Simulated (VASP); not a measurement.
# Sn (Fd-3m) in VASP: settings compared

Sn is run at these levels: PBE, LDA; tasks: single point.

Program: VASP 6.6.1. These are calculated values, not measurements. Logs are shortened: lines on timing, memory, paths and dates and some standing lists are left out, and cuts for length are marked.

## Step 1: The cell of the first run

It takes space group Fd-3m (No. 227, cubic). Conventional cell: a = 6.491 Å, b = 6.491 Å, c = 6.491 Å, α = 90.00°, β = 90.00°, γ = 90.00°. Within 3.7 Å of Sn (site symmetry -43m) lie 4 Sn at 2.81 Å.

This isn't the form of Sn at room conditions, which is tetragonal (white tin).

## Step 2: Single point, PBE

INCAR

```
SYSTEM = Sn
ALGO = Normal ; EDIFF = 1E-6
ENCUT = 500 ; GGA = PE
GGA_COMPAT = .False. ; ISIF = 2
ISMEAR = 0 ; LASPH = .True.
LCHARG = .False. ; LREAL = .False.
LWAVE = .False. ; NBANDS = 21
NELM = 120 ; PREC = Accurate
SIGMA = 0.1
```

KPOINTS

```
k-points
0
Gamma
  6 6 6
  0 0 0
```

POSCAR

```
Sn
1.0
    0.0000000000      3.2456000000      3.2456000000
    3.2456000000      0.0000000000      3.2456000000
    3.2456000000      3.2456000000      0.0000000000
Sn
2
Direct
    0.5000000000      0.5000000000      0.5000000000
    0.7500000000      0.7500000000      0.7500000000
```

Potentials or basis: VASP PAW PBE potentials, release 64 (Sn_d).

The run is started by

```
> cat potpaw_PBE.64/Sn_d/POTCAR > POTCAR
> mpirun -np 1 vasp_std > vasp.out
```

OUTCAR:

```text
SYSTEM = Sn
   EDIFF = 1E-6
   ENCUT = 500
   GGA = PE
   ISIF = 2
   ISMEAR = 0
   LASPH = .True.
   LREAL = .False.
   NELM = 120
   PREC = Accurate

 ion  position               nearest neighbor table
   1  0.500  0.500  0.500-   2 2.81   2 2.81   2 2.81   2 2.81
   2  0.750  0.750  0.750-   1 2.81   1 2.81   1 2.81   1 2.81

  LATTYP: Found a face centered cubic cell.
 ALAT       =     6.4912000000

  Lattice vectors:

 A1 = (   0.0000000000,   3.2456000000,   3.2456000000)
 A2 = (   3.2456000000,   0.0000000000,   3.2456000000)
 A3 = (   3.2456000000,   3.2456000000,   0.0000000000)

Analysis of symmetry for initial positions (statically):
=====================================================================
 Subroutine PRICEL returns:
 Original cell was already a primitive cell.

 Routine SETGRP: Setting up the symmetry group for a
 face centered cubic supercell.

 Subroutine GETGRP returns: Found 48 space group operations
 (whereof 24 operations were pure point group operations)
 out of a pool of 48 trial point group operations.

The static configuration has the point symmetry T_d .
 The point group associated with its full space group is O_h .

Analysis of symmetry for dynamics (positions and initial velocities):
=====================================================================
 Subroutine PRICEL returns:
 Original cell was already a primitive cell.

 Routine SETGRP: Setting up the symmetry group for a
 face centered cubic supercell.

 Subroutine GETGRP returns: Found 48 space group operations
 (whereof 24 operations were pure point group operations)
 out of a pool of 48 trial point group operations.

The dynamic configuration has the point symmetry T_d .
 The point group associated with its full space group is O_h .

 Subroutine INISYM returns: Found 48 space group operations
 (whereof 24 operations are pure point group operations),
 and found     1 'primitive' translations

----------------------------------------------------------------------------------------

                                     Primitive cell

  volume of cell :      68.3778

  direct lattice vectors                    reciprocal lattice vectors
     0.000000000  3.245600000  3.245600000    -0.154054720  0.154054720  0.154054720
     3.245600000  0.000000000  3.245600000     0.154054720 -0.154054720  0.154054720
     3.245600000  3.245600000  0.000000000     0.154054720  0.154054720 -0.154054720

  length of vectors
     4.589971538  4.589971538  4.589971538     0.266830603  0.266830603  0.266830603

  position of ions in fractional coordinates (direct lattice)
     0.500000000  0.500000000  0.500000000
     0.750000000  0.750000000  0.750000000

  ion indices of the primitive-cell ions
   primitive index   ion index
                 1           1
                 2           2

----------------------------------------------------------------------------------------

 KPOINTS: k-points

Automatic generation of k-mesh.
 Grid dimensions read from file:
 generate k-points for:    6    6    6

 Generating k-lattice:

  Cartesian coordinates                     Fractional coordinates (reciprocal lattice)
    -0.025675787  0.025675787  0.025675787     0.166666667  0.000000000  0.000000000
     0.025675787 -0.025675787  0.025675787     0.000000000  0.166666667  0.000000000
     0.025675787  0.025675787 -0.025675787     0.000000000  0.000000000  0.166666667

  Length of vectors
     0.044471767  0.044471767  0.044471767

  Shift w.r.t. Gamma in fractional coordinates (k-lattice)
     0.000000000  0.000000000  0.000000000

 Subroutine IBZKPT returns following result:
 ===========================================

 Found     16 irreducible k-points:

 Following reciprocal coordinates:
            Coordinates               Weight
  0.000000  0.000000  0.000000      1.000000
  0.166667  0.000000  0.000000      8.000000
  0.333333  0.000000  0.000000      8.000000
  0.500000  0.000000  0.000000      4.000000
  0.166667  0.166667  0.000000      6.000000
  0.333333  0.166667  0.000000     24.000000
[... 8 lines left out ...]
 -0.333333  0.333333  0.166667     24.000000
 -0.333333  0.500000  0.166667     12.000000
   k-points           NKPTS =     16   k-points in BZ     NKDIM =     16   number of bands    NBANDS=     21
   number of dos      NEDOS =    301   number of ions     NIONS =      2
   total plane-waves  NPLWV =  46656
   dimension x,y,z NGX =    36 NGY =   36 NGZ =   36
   dimension x,y,z NGXF=    72 NGYF=   72 NGZF=   72
   ions per type =               2
   NGX,Y,Z   is equivalent  to a cutoff of  13.04, 13.04, 13.04 a.u.
   NGXF,Y,Z  is equivalent  to a cutoff of  26.08, 26.08, 26.08 a.u.
 SYSTEM =  Sn
   PREC   = accura    normal or accurate (medium, high low for compatibility)
   ISTART =      0    job   : 0-new  1-cont  2-samecut
   ICHARG =      2    charge: 1-file 2-atom 10-const
   ISPIN  =      1    spin polarized calculation?
   LNONCOLLINEAR =      F non collinear calculations
   LSORBIT =      F    spin-orbit coupling
   LASPH  =      T    aspherical Exc in radial PAW
   ENCUT  =  500.0 eV  36.75 Ry    6.06 a.u.   8.37  8.37  8.37*2*pi/ulx,y,z
   NELM   =    120;   NELMIN=  2; NELMDL= -5     # of ELM steps
   EDIFF  = 0.1E-05   stopping-criterion for ELM
   LREAL  =      F    real-space projection
   EDIFFG = 0.1E-04   stopping-criterion for IOM
   NSW    =      0    number of steps for IOM
   IBRION =     -1    ionic relax: 0-MD 1-quasi-New 2-CG
   NFREE  =      0    steps in history (QN), initial steepest desc. (CG)
   ISIF   =      2    stress and relaxation
   ISYM   =      2    0-nonsym 1-usesym 2-fastsym
   POTIM  = 0.5000    time-step for ionic-motion
   TEBEG  =    0.0;   TEEND  =   0.0 temperature during run
   PSTRESS=    0.0 pullay stress
   NELECT =      28.0000    total number of electrons
   NUPDOWN=      -1.0000    fix difference up-down
   EMIN   =  10.00;   EMAX   =-10.00  energy-range for DOS
   EFERMI =   0.00;   METHOD = LEGACY
   ISMEAR =     0;   SIGMA  =   0.10  broadening in eV -4-tet -1-fermi 0-gaus
   EFERMI_NEDOS =   21; number of points for ismear=-14 and -15
   IALGO  =     38    algorithm
   IMIX   =      4    mixing-type and parameters
     AMIX     =   0.40;   BMIX     =  1.00
     AMIX_MAG =   1.60;   BMIX_MAG =  1.00
  volume/ion in A,a.u.               =      34.19       230.72
  Fermi-wavevector in a.u.,A,eV,Ry     =   1.215689  2.297319 20.108049  1.477900
  Thomas-Fermi vector in A             =   2.351068
   LORBIT       =      0    0 simple, 1 ext, 2 COOP (PROOUT), +10 PAW based schemes
   GGA     = PE    functional components
   LHFCALC =     F    Hartree Fock is set to
   AEXX    =    0.0000 exact exchange contribution
   IVDW    =     0    specifies the selected vdW correction
   LEPSILON=     F    determine dielectric tensor
   LRPA    =     F    only Hartree local field effects (RPA)
 non-spin polarized calculation
 Gauss-broadening in eV      SIGMA  =   0.10
  energy-cutoff  :      500.00
  volume of cell :       68.38
 maximum number of plane-waves:      1807
 NGX is ok and might be reduce to    36

 number of electron      28.0000001 magnetization

 Free energy of the ion-electron system (eV)
  ---------------------------------------------------
  ext. energy  EPLUGINS =         0.00000000
  ---------------------------------------------------
  free energy    TOTEN  =        -7.60992572 eV

  energy without entropy =       -7.60855826  energy(sigma->0) =       -7.60924199

 E-fermi :   5.6208     XC(G=0):  -8.8668

 val. band max:        5.2829361735   @ k =   0.1667   0.0000   0.0000
 cond. band min:       5.6316890448   @ k =   0.5000   0.0000   0.0000
 fundamental gap:      0.3487528713
 Fermi energy:         5.6207825348

 k-point     1 :       0.0000    0.0000    0.0000
  band No.  band energies     occupation
      1     -16.0398      2.00000
      2     -16.0398      2.00000
      3     -16.0398      2.00000
      4     -15.9805      2.00000
      5     -15.9805      2.00000
      6     -15.6720      2.00000
[... 13 lines left out ...]
     20      13.5959      0.00000
     21      13.5959      0.00000

 k-point     2 :       0.1667    0.0000    0.0000
  band No.  band energies     occupation
      1     -16.0559      2.00000
      2     -16.0559      2.00000
      3     -16.0334      2.00000
      4     -15.9569      2.00000
      5     -15.9569      2.00000
      6     -15.7021      2.00000
[... 13 lines left out ...]
     20      12.5468      0.00000
     21      12.5468      0.00000

 k-point     3 :       0.3333    0.0000    0.0000
  band No.  band energies     occupation
      1     -16.0716      2.00000
      2     -16.0716      2.00000
      3     -16.0200      2.00000
      4     -15.9288      2.00000
      5     -15.9288      2.00000
      6     -15.7254      2.00000
[... 13 lines left out ...]
     20      12.9678      0.00000
     21      12.9678      0.00000

 k-point     4 :       0.5000    0.0000    0.0000
  band No.  band energies     occupation
      1     -16.0759      2.00000
      2     -16.0759      2.00000
      3     -16.0130      2.00000
      4     -15.9200      2.00000
      5     -15.9200      2.00000
      6     -15.7316      2.00000
[... 13 lines left out ...]
     20      14.4277      0.00000
     21      14.4277      0.00000

 k-point     5 :       0.1667    0.1667    0.0000
  band No.  band energies     occupation
      1     -16.0541      2.00000
      2     -16.0541      2.00000
      3     -16.0486      2.00000
      4     -15.9587      2.00000
      5     -15.9298      2.00000
      6     -15.7487      2.00000
[... 13 lines left out ...]
     20      12.2429      0.00000
     21      13.9039      0.00000
[... 190 lines left out ...]
     20      14.9534      0.00000
     21      16.0620      0.00000

 k-point    14 :       0.5000    0.3333    0.1667
  band No.  band energies     occupation
      1     -16.0971      2.00000
      2     -16.0915      2.00000
      3     -15.9803      2.00000
      4     -15.9001      2.00000
      5     -15.8533      2.00000
      6     -15.8258      2.00000
[... 13 lines left out ...]
     20      13.7142      0.00000
     21      15.4382      0.00000

 k-point    15 :      -0.3333    0.3333    0.1667
  band No.  band energies     occupation
      1     -16.1108      2.00000
      2     -16.0963      2.00000
      3     -15.9477      2.00000
      4     -15.8737      2.00000
      5     -15.8439      2.00000
      6     -15.8307      2.00000
[... 13 lines left out ...]
     20      14.9850      0.00000
     21      15.3410      0.00000

 k-point    16 :      -0.3333    0.5000    0.1667
  band No.  band energies     occupation
      1     -16.1047      2.00000
      2     -16.1047      2.00000
      3     -15.9165      2.00000
      4     -15.9165      2.00000
      5     -15.8240      2.00000
      6     -15.8240      2.00000
[... 13 lines left out ...]
     20      14.7000      0.00000
     21      15.8782      0.00000

------------------------ aborting loop because EDIFF is reached ----------------------------------------

  FORCE on cell =-STRESS in cart. coord.  units (eV):
  Direction    XX          YY          ZZ          XY          YZ          ZX
  --------------------------------------------------------------------------------------
  -------------------------------------------------------------------------------------
  Total        1.3812615      1.3812615      1.3812615     -0.0000000      0.0000000     -0.0000000
  in kB       32.3646940     32.3646940     32.3646940     -0.0000000      0.0000000     -0.0000000
  external PRESSURE =      32.3646940 kB  Pullay stress =       0.0000000 kB

 VOLUME and BASIS-vectors are now :
 -----------------------------------------------------------------------------
  energy-cutoff  :      500.00
  volume of cell :       68.38
      direct lattice vectors                 reciprocal lattice vectors
     0.000000000  3.245600000  3.245600000    -0.154054720  0.154054720  0.154054720
     3.245600000  0.000000000  3.245600000     0.154054720 -0.154054720  0.154054720
     3.245600000  3.245600000  0.000000000     0.154054720  0.154054720 -0.154054720

 POSITION                                       TOTAL-FORCE (eV/Angst)
 -----------------------------------------------------------------------------------
      3.24560      3.24560      3.24560        -0.000000     -0.000000     -0.000000
      4.86840      4.86840      4.86840         0.000000      0.000000      0.000000
 -----------------------------------------------------------------------------------
    total drift:                                0.000000      0.000000      0.000000

  FREE ENERGIE OF THE ION-ELECTRON SYSTEM (eV)
  ---------------------------------------------------
  free  energy   TOTEN  =        -7.6099257226 eV

  energy  without entropy=       -7.6085582613  energy(sigma->0) =       -7.60924199
```

Run time: 40 s. Hardware: 1 thread of Intel Xeon 8259CL, shared host; peak memory 0.2 GiB.

What came out:

```yaml
Free_energy: -7.6099 eV
Pressure: 3.2 GPa
Band_gap_on_the_k_mesh: zero (bands 14 and 15 overlap by 0.09 eV)
```

Levels at points of the mesh, in eV from the Fermi level:
```tsv
k point	band 12	band 13	band 14	band 15	band 16	band 17
(0.00, 0.00, 0.00)	-0.62	0.11	0.11	0.11	2.18	2.18
(0.50, 0.00, 0.00)	-6.27	-1.10	-1.10	0.01	3.25	3.25
(0.50, 0.50, 0.00)	-7.49	-2.44	-2.44	0.84	0.84	7.74
```

Caveat: the cell stands under pressure; spin-orbit coupling is left out, which moves the levels of the heavy elements.

## Step 3: Single point, LDA (strained)

INCAR

```
SYSTEM = Sn
PREC = Accurate
ENCUT = 500
EDIFF = 1E-6
ISMEAR = 0
SIGMA = 0.1
LREAL = .False.
LASPH = .True.
NELM = 120
ALGO = Normal
ISIF = 2
LWAVE = .False.
LCHARG = .True.
GGA = CA
LELF = .True.
LVHAR = .True.
NBANDS = 21
GGA_COMPAT = .False.
```

KPOINTS

```
Automatic mesh
0
Gamma
  12 12 12
  0 0 0
```

POSCAR

```
Sn
1.0
    0.0000000000      3.1810450160      3.1810450160
    3.1810450160      0.0000000000      3.1810450160
    3.1810450160      3.1810450160      0.0000000000
Sn
2
Direct
    0.5000000000      0.5000000000      0.5000000000
    0.7500000000      0.7500000000      0.7500000000
```

Potentials or basis: VASP PAW LDA potentials, release 64 (Sn_d).

The run is started by

```
> cat potpaw_LDA.64/Sn_d/POTCAR > POTCAR
> mpirun -np 1 vasp_std > vasp.out
```

Wall time 2.1 min (1 thread of Intel Xeon 8259CL, shared host); peak memory 0.21 GiB.

The run converged. Its results:

| Property | Result |
| --- | --- |
| Free energy | -8.9140 eV |
| Pressure | 2.7 GPa |
| Band gap on the k mesh | zero (bands 14 and 15 overlap by 0.06 eV) |

Levels at points of the mesh, in eV from the Fermi level:
| k point | band 10 | band 11 | band 12 | band 13 | band 14 | band 15 | band 16 | band 17 | band 18 | band 19 |
| --- | --- | --- | --- | --- | --- | --- | --- | --- | --- | --- |
| (0.00, 0.00, 0.00) | -21.31 | -11.08 | -0.40 | 0.07 | 0.07 | 0.07 | 2.13 | 2.13 | 2.13 | 4.88 |
| (0.50, 0.00, 0.00) | -21.26 | -9.33 | -6.60 | -1.24 | -1.24 | 0.00 | 3.22 | 3.22 | 5.46 | 8.63 |
| (0.50, 0.50, 0.00) | -21.24 | -7.79 | -7.79 | -2.69 | -2.69 | 0.67 | 0.67 | 8.01 | 8.01 | 9.62 |

Caveat: the cell differs from its parent crystal (strained); spin-orbit coupling is left out, which moves the levels of the heavy elements.

The gap in the log of VASP goes by the Fermi energy; the results here count the filled bands.